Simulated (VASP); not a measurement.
Here is a VASP 6.6.1 calculation.

Contents of INCAR:

```
SYSTEM = Si4IrPt2
ALGO = Normal ; EDIFF = 1E-6
ENCUT = 500 ; GGA = PE
GGA_COMPAT = .FALSE. ; ISIF = 2
ISMEAR = 0 ; LASPH = .TRUE.
LCHARG = .FALSE. ; LREAL = .FALSE.
LWAVE = .FALSE. ; NBANDS = 32
NELM = 120 ; PREC = Accurate
SIGMA = 0.2
```

File KPOINTS:

```
k-points
0
G
  5 5 2
  0 0 0
```

Contents of POSCAR:

```
Si4IrPt2
1.0
    4.5079589890      0.0000000000      0.0000000000
   -2.2539794945      3.9040070037      0.0000000000
    0.0000000000      0.0000000000      6.8660317068
Si Ir Pt
4 1 2
Direct
    0.3333333333      0.6666666667      0.8387617832
    0.6666666667      0.3333333333      0.8387617832
    0.0000000000      0.0000000000      0.9662247714
    0.0000000000      0.0000000000      0.6259902156
    0.0000000000      0.0000000000      0.2988867618
    0.3333333333      0.6666666667      0.4783891324
    0.6666666667      0.3333333333      0.4783891324
```

Potentials or basis: VASP PAW PBE potentials, release 64 (Si, Ir, Pt).

Run with:

```bash
$ cat potpaw_PBE.64/Si/POTCAR potpaw_PBE.64/Ir/POTCAR potpaw_PBE.64/Pt/POTCAR > POTCAR
$ mpirun -np 1 vasp_std > vasp.out
```

Problem. What does it give for the band gap on the k mesh?

Solution. Zero (an odd number of electrons rules out a gap without spin polarisation).

Problem. Predict the largest force.

Solution. 0.085 eV/Å.

Problem. Predict the pressure.

Solution. 0.2 GPa.

Stress tensor (GPa, compression positive):
```
0.25 0.00 0.00
0.00 0.25 0.00
0.00 0.00 0.08
```

Caveat: the k points lie up to 0.46 Å⁻¹ apart, too coarse for converged energies and pressures of a metal; spin-orbit coupling is left out, which moves the levels of the heavy elements; an odd number of electrons without spin polarisation forces a metal; a magnetic or distorted state may lie lower.

Time and hardware: the PBE single point behind this (7 atoms in its input) took 37 s of wall time on one MPI rank of Intel Xeon 8481C. The host was shared with other jobs, which can slow a run.
